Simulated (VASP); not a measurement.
# K3Ag12Se8 (a cell with a defect) in VASP: single point with PBE

Aim: the single point of K3Ag12Se8 (a cell with a defect) with PBE.

All numbers are computed with VASP 6.6.1; they aren't measurements. Logs are shortened: lines on timing, memory, paths and dates and some standing lists are left out, and cuts for length are marked.

**1. The cell of the first run**

The cell holds a defect, 23 atoms: a = 8.823 Å, b = 8.644 Å, c = 8.814 Å, α = 65.35°, β = 90.00°, γ = 104.79°.

**2. Single point, PBE**

File INCAR:

```
  PREC = Accurate
  ENCUT = 520
  EDIFF = 1E-7
  ISMEAR = -1
  SIGMA = 0.1
  LREAL = Auto
  LASPH = T
  NELM = 100
  ALGO = Normal
  ISIF = 2
  LWAVE = F
  LCHARG = F
  GGA = PE
  NBANDS = 120
  LUSENCCL = F
```

File KPOINTS:

```
regular mesh
0
Gamma
  2 2 2
```

File POSCAR:

```
K3Ag12Se8
1.0
   -0.0000002600      8.8232620000     -0.0000001300
    8.3573440700     -2.2058152500      0.0000000300
    3.8015500000      0.0000000000     -7.9522570000
Ag K Se
12 3 8
Direct
    0.3447720740      0.3671025209      0.5745035612
    0.1706680941      0.6292314415      0.4185630566
    0.2967350707      0.1934220346      0.3519471223
    0.2040451823      0.8040057313      0.6480321244
    0.0293684280      0.1199580675      0.5996433465
    0.4752956447      0.8954421730      0.3911088343
    0.8444028911      0.3828375663      0.5653559614
    0.6471351496      0.6312314572      0.4189792828
    0.7970550862      0.1914416241      0.3559273678
    0.7014885255      0.8082535698      0.6512283158
    0.5254062283      0.1039229412      0.6029815101
    0.9706115459      0.8782902239      0.4075289443
    0.0750816619      0.2849223998      0.9526173511
    0.5646119760      1.2616724781     -0.0491793758
    0.9277557693      0.7265908715      0.0485060909
    0.2544610893      0.0233980880      0.7895748298
    0.2398497376      0.9752009265      0.2102556542
    0.0985758408      0.4033018948      0.2901312167
    0.4024188825      0.5980841933      0.6977077031
    0.7580298446      0.0318553073      0.7879865933
    0.7506153831      0.9761625258      0.2098675799
    0.5996642642      0.3995692363      0.2957145291
    0.8979622121      0.5946005058      0.7144191770
```

Potentials or basis: VASP PAW PBE potentials, release 64 (Ag, K_sv, Se).

Launch:

```
$ cat potpaw_PBE.64/Ag/POTCAR potpaw_PBE.64/K_sv/POTCAR potpaw_PBE.64/Se/POTCAR > POTCAR
$ mpirun -np 1 vasp_std > vasp.out
```

OUTCAR:

```text
PREC = Accurate
   ENCUT = 520
   EDIFF = 1E-7
   ISMEAR = -1
   LREAL = Auto
   LASPH = T
   NELM = 100
   ISIF = 2
   GGA = PE

 ion  position               nearest neighbor table
   1  0.345  0.367  0.575-  19 2.59  16 2.67   3 2.90   8 2.91   2 2.93   5 2.99  11 3.03
   2  0.171  0.629  0.419-  18 2.59  17 2.68   1 2.93   4 2.96   6 2.99   7 3.01  12 3.09  19 3.17

   3  0.297  0.193  0.352-  17 2.62  22 2.72  18 2.73   1 2.90   5 2.97  11 2.99   4 3.17   6 3.25
                            12 3.29
   4  0.204  0.804  0.648-  16 2.63  19 2.71  23 2.74  12 2.95   2 2.96   6 3.00   3 3.17  11 3.21
                             5 3.35
   5  0.029  0.120  0.600-  20 2.66  16 2.67  18 2.73   9 2.96   3 2.97   1 2.99   7 3.04  12 3.15
                            10 3.29   4 3.35
   6  0.475  0.895  0.391-  21 2.67  17 2.67  19 2.77   8 2.98   2 2.99   4 3.00  10 3.02  11 3.05
                             9 3.21   3 3.25
   7  0.844  0.383  0.565-  23 2.62  20 2.74   9 2.92   8 2.98   2 3.01   5 3.04  11 3.12  22 3.19

   8  0.647  0.631  0.419-  22 2.60  21 2.67   1 2.91   6 2.98   7 2.98  10 3.00  12 3.07  19 3.14

   9  0.797  0.191  0.356-  21 2.63  22 2.71  18 2.72   7 2.92   5 2.96  11 2.96  10 3.14   6 3.21
                            12 3.31
  10  0.701  0.808  0.651-  20 2.62  19 2.71  23 2.74  12 2.97   8 3.00   6 3.02   9 3.14  11 3.20
                             5 3.29
  11  0.525  0.104  0.603-  20 2.66  16 2.66  22 2.77   9 2.96   3 2.99   1 3.03   6 3.05   7 3.12
                            10 3.20   4 3.21
  12  0.971  0.878  0.408-  21 2.67  17 2.67  23 2.72   4 2.95  10 2.97   8 3.07   2 3.09   5 3.15
                             3 3.29   9 3.31
  13  0.075  0.285  0.953-
  14  0.565  0.262  0.951-
  15  0.928  0.727  0.049-
  16  0.254  0.023  0.790-   4 2.63  11 2.66   5 2.67   1 2.67
  17  0.240  0.975  0.210-   3 2.62  12 2.67   6 2.67   2 2.68
  18  0.099  0.403  0.290-   2 2.59   9 2.72   3 2.73   5 2.73
  19  0.402  0.598  0.698-   1 2.59   4 2.71  10 2.71   6 2.77   8 3.14   2 3.17
  20  0.758  0.032  0.788-  10 2.62  11 2.66   5 2.66   7 2.74
  21  0.751  0.976  0.210-   9 2.63  12 2.67   6 2.67   8 2.67
  22  0.600  0.400  0.296-   8 2.60   9 2.71   3 2.72  11 2.77   7 3.19
  23  0.898  0.595  0.714-   7 2.62  12 2.72  10 2.74   4 2.74

  LATTYP: Found a triclinic cell.
 ALAT       =     8.8232620000
 B/A-ratio  =     2.8842767567
 C/A-ratio  =     1.2811780405
 COS(alpha) =     0.0050710789
 COS(beta)  =     0.5853987316
 COS(gamma) =     0.7800915760

  Lattice vectors:

 A1 = (   0.0000002600,  -8.8232620000,   0.0000001300)
 A2 = (   0.7542445900, -19.8523392500,  15.9045142900)
 A3 = (  -4.5557938100,  -6.6174467500,  -7.9522569000)

Analysis of symmetry for initial positions (statically):
=====================================================================
 Subroutine PRICEL returns:
 Original cell was already a primitive cell.

 Routine SETGRP: Setting up the symmetry group for a
 triclinic supercell.

 Subroutine GETGRP returns: Found  1 space group operations
 (whereof  1 operations were pure point group operations)
 out of a pool of  2 trial point group operations.

The static configuration has the point symmetry C_1 .

Analysis of symmetry for dynamics (positions and initial velocities):
=====================================================================
 Subroutine PRICEL returns:
 Original cell was already a primitive cell.

 Routine SETGRP: Setting up the symmetry group for a
 triclinic supercell.

 Subroutine GETGRP returns: Found  1 space group operations
 (whereof  1 operations were pure point group operations)
 out of a pool of  2 trial point group operations.

The dynamic configuration has the point symmetry C_1 .

 Subroutine INISYM returns: Found  1 space group operations
 (whereof  1 operations are pure point group operations),
 and found     1 'primitive' translations

----------------------------------------------------------------------------------------

                                     Primitive cell

  volume of cell :     586.3918

  direct lattice vectors                    reciprocal lattice vectors
    -0.000000260  8.823262000 -0.000000130     0.029913807  0.113336769  0.014300196
     8.357344070 -2.205815250  0.000000030     0.119655240  0.000000004  0.057200789
     3.801550000  0.000000000 -7.952257000    -0.000000000 -0.000000002 -0.125750463

  length of vectors
     8.823262000  8.643542146  8.814202959     0.118087064  0.132624684  0.125750463

  position of ions in fractional coordinates (direct lattice)
     0.344772074  0.367102521  0.574503561
[... 55 lines left out ...]
 generate k-points for:    2    2    2

 Generating k-lattice:

  Cartesian coordinates                     Fractional coordinates (reciprocal lattice)
     0.014956903  0.056668385  0.007150098     0.500000000 -0.000000000 -0.000000000
     0.059827620  0.000000002  0.028600395    -0.000000000  0.500000000  0.000000000
    -0.000000000 -0.000000001 -0.062875232     0.000000000  0.000000000  0.500000000

  Length of vectors
     0.059043532  0.066312342  0.062875232

  Shift w.r.t. Gamma in fractional coordinates (k-lattice)
     0.000000000  0.000000000  0.000000000

 Subroutine IBZKPT returns following result:
 ===========================================

 Found      8 irreducible k-points:

 Following reciprocal coordinates:
            Coordinates               Weight
  0.000000  0.000000  0.000000      1.000000
  0.500000  0.000000  0.000000      1.000000
  0.000000  0.500000  0.000000      1.000000
  0.500000  0.500000  0.000000      1.000000
  0.000000  0.000000  0.500000      1.000000
  0.500000  0.000000  0.500000      1.000000
  0.000000  0.500000  0.500000      1.000000
  0.500000  0.500000  0.500000      1.000000
   k-points           NKPTS =      8   k-points in BZ     NKDIM =      8   number of bands    NBANDS=    120
   number of dos      NEDOS =    301   number of ions     NIONS =     23
   total plane-waves  NPLWV = 313600
   dimension x,y,z NGX =    70 NGY =   64 NGZ =   70
   dimension x,y,z NGXF=   140 NGYF=  128 NGZF=  140
   ions per type =              12   3   8
   NGX,Y,Z   is equivalent  to a cutoff of  13.19, 12.31, 13.20 a.u.
   NGXF,Y,Z  is equivalent  to a cutoff of  26.38, 24.62, 26.41 a.u.
 SYSTEM =  unknown system
   PREC   = accura    normal or accurate (medium, high low for compatibility)
   ISTART =      0    job   : 0-new  1-cont  2-samecut
   ICHARG =      2    charge: 1-file 2-atom 10-const
   ISPIN  =      1    spin polarized calculation?
   LNONCOLLINEAR =      F non collinear calculations
   LSORBIT =      F    spin-orbit coupling
   LASPH  =      T    aspherical Exc in radial PAW
   ENCUT  =  520.0 eV  38.22 Ry    6.18 a.u.  16.41 16.07 16.39*2*pi/ulx,y,z
   NELM   =    100;   NELMIN=  2; NELMDL= -5     # of ELM steps
   EDIFF  = 0.1E-06   stopping-criterion for ELM
   LREAL  =      T    real-space projection
   EDIFFG = 0.1E-05   stopping-criterion for IOM
   NSW    =      0    number of steps for IOM
   IBRION =     -1    ionic relax: 0-MD 1-quasi-New 2-CG
   NFREE  =      0    steps in history (QN), initial steepest desc. (CG)
   ISIF   =      2    stress and relaxation
   ISYM   =      2    0-nonsym 1-usesym 2-fastsym
   POTIM  = 0.5000    time-step for ionic-motion
   TEBEG  =    0.0;   TEEND  =   0.0 temperature during run
   PSTRESS=    0.0 pullay stress
   NELECT =     207.0000    total number of electrons
   NUPDOWN=      -1.0000    fix difference up-down
   EMIN   =  10.00;   EMAX   =-10.00  energy-range for DOS
   EFERMI =   0.00;   METHOD = LEGACY
   ISMEAR =    -1;   SIGMA  =   0.10  broadening in eV -4-tet -1-fermi 0-gaus
   EFERMI_NEDOS =   21; number of points for ismear=-14 and -15
   IALGO  =     38    algorithm
   IMIX   =      4    mixing-type and parameters
     AMIX     =   0.40;   BMIX     =  1.00
     AMIX_MAG =   1.60;   BMIX_MAG =  1.00
  volume/ion in A,a.u.               =      25.50       172.05
  Fermi-wavevector in a.u.,A,eV,Ry     =   1.157006  2.186425 18.213618  1.338663
  Thomas-Fermi vector in A             =   2.293621
   LORBIT       =      0    0 simple, 1 ext, 2 COOP (PROOUT), +10 PAW based schemes
   GGA     = PE    functional components
   LHFCALC =     F    Hartree Fock is set to
   AEXX    =    0.0000 exact exchange contribution
   IVDW    =     0    specifies the selected vdW correction
   LEPSILON=     F    determine dielectric tensor
   LRPA    =     F    only Hartree local field effects (RPA)
 non-spin polarized calculation
  energy-cutoff  :      520.00
  volume of cell :      586.39
 maximum number of plane-waves:     15822
 NGX is ok and might be reduce to    70
   NGX = 33   NGY = 33   NGZ = 33

 number of electron     207.0000006 magnetization

 Free energy of the ion-electron system (eV)
  ---------------------------------------------------
  ext. energy  EPLUGINS =         0.00000000
  ---------------------------------------------------
  free energy    TOTEN  =       -71.57894358 eV

  energy without entropy =      -71.39083493  energy(sigma->0) =      -71.48488926

 E-fermi :   3.3370     XC(G=0):  -9.2540

 val. band max:        3.3184572606   @ k =   0.0000   0.0000   0.0000
 cond. band min:       3.3545248813   @ k =   0.0000   0.0000   0.0000
 fundamental gap:      0.0360676207
 Fermi energy:         3.3370129915

 k-point     1 :       0.0000    0.0000    0.0000
  band No.  band energies     occupation
      1     -26.8603      2.00000
      2     -26.8396      2.00000
      3     -26.8051      2.00000
      4     -10.4667      2.00000
      5     -10.4395      2.00000
      6     -10.4071      2.00000
[... 933 lines left out ...]
    114       7.1782      0.00000
    115       7.3428      0.00000
 [bands above 115 left out]

------------------------ aborting loop because EDIFF is reached ----------------------------------------

  FORCE on cell =-STRESS in cart. coord.  units (eV):
  Direction    XX          YY          ZZ          XY          YZ          ZX
  --------------------------------------------------------------------------------------
  -------------------------------------------------------------------------------------
  Total       -0.0538114     -0.1787175      3.0177345      0.0459227      0.0210554      0.0470919
  in kB       -0.1470269     -0.4883035      8.2452486      0.1254730      0.0575290      0.1286676
  external PRESSURE =       2.5366394 kB  Pullay stress =       0.0000000 kB

 VOLUME and BASIS-vectors are now :
 -----------------------------------------------------------------------------
  energy-cutoff  :      520.00
  volume of cell :      586.39
      direct lattice vectors                 reciprocal lattice vectors
    -0.000000260  8.823262000 -0.000000130     0.029913807  0.113336769  0.014300196
     8.357344070 -2.205815250  0.000000030     0.119655240  0.000000004  0.057200789
     3.801550000  0.000000000 -7.952257000    -0.000000000 -0.000000002 -0.125750463

 POSITION                                       TOTAL-FORCE (eV/Angst)
 -----------------------------------------------------------------------------------
      5.25201      2.23225     -4.56860        -0.005276      0.001578      0.005559
      6.84989      0.11788     -3.32852         0.001361      0.000742      0.004740
      2.95444      2.19152     -2.79877         0.002045     -0.005813     -0.001581
      9.18288      0.02686     -5.15332         0.000200      0.003101      0.002329
      3.28211     -0.00548     -4.76852         0.008037     -0.004548     -0.004421
      8.97034      2.21848     -3.11020         0.003536     -0.001089      0.000006
[... 15 lines left out ...]
      4.46351      4.40962     -2.35160        -0.004463      0.003300     -0.017981
      7.68518      6.61138     -5.68125         0.009729     -0.008683      0.006712
 -----------------------------------------------------------------------------------
    total drift:                                0.003190      0.014498     -0.017325

  FREE ENERGIE OF THE ION-ELECTRON SYSTEM (eV)
  ---------------------------------------------------
  free  energy   TOTEN  =       -71.5789435811 eV

  energy  without entropy=      -71.3908349298  energy(sigma->0) =      -71.48488926
```

Wall time 1.8 min (1 × NVIDIA H100 80GB with 1 thread of Intel Xeon Platinum 8481C at 2.70GHz (Sapphire Rapids), shared host); peak memory 1.7 GiB.

What came out:

- Free energy: -71.5789 eV
- Pressure: 0.3 GPa
- Largest force: 0.019 eV/Å
- Band gap on the k mesh: zero (an odd number of electrons rules out a gap without spin polarisation)

Forces in eV/Å, atoms in the order of the input:
```
Ag  -0.005  0.002  0.006
Ag   0.001  0.001  0.005
Ag   0.002 -0.006 -0.002
Ag   0.000  0.003  0.002
Ag   0.008 -0.005 -0.004
Ag   0.004 -0.001  0.000
Ag  -0.003  0.004  0.004
Ag   0.005  0.000 -0.003
Ag  -0.001 -0.002 -0.002
Ag  -0.002 -0.001  0.006
Ag   0.002  0.000  0.005
Ag  -0.007  0.001 -0.005
K   -0.011  0.000  0.002
K   -0.005  0.010  0.003
K    0.006 -0.003 -0.003
Se  -0.006 -0.002  0.008
Se   0.002 -0.004 -0.008
Se  -0.005 -0.001 -0.007
Se   0.006  0.006  0.001
Se   0.001  0.000  0.011
Se   0.003  0.003 -0.006
Se  -0.004  0.003 -0.018
Se   0.010 -0.009  0.007
```

Caveat: the k points lie up to 0.42 Å⁻¹ apart, too coarse for converged energies and pressures of a metal.

The gap in the log of VASP goes by the Fermi energy; the results here count the filled bands.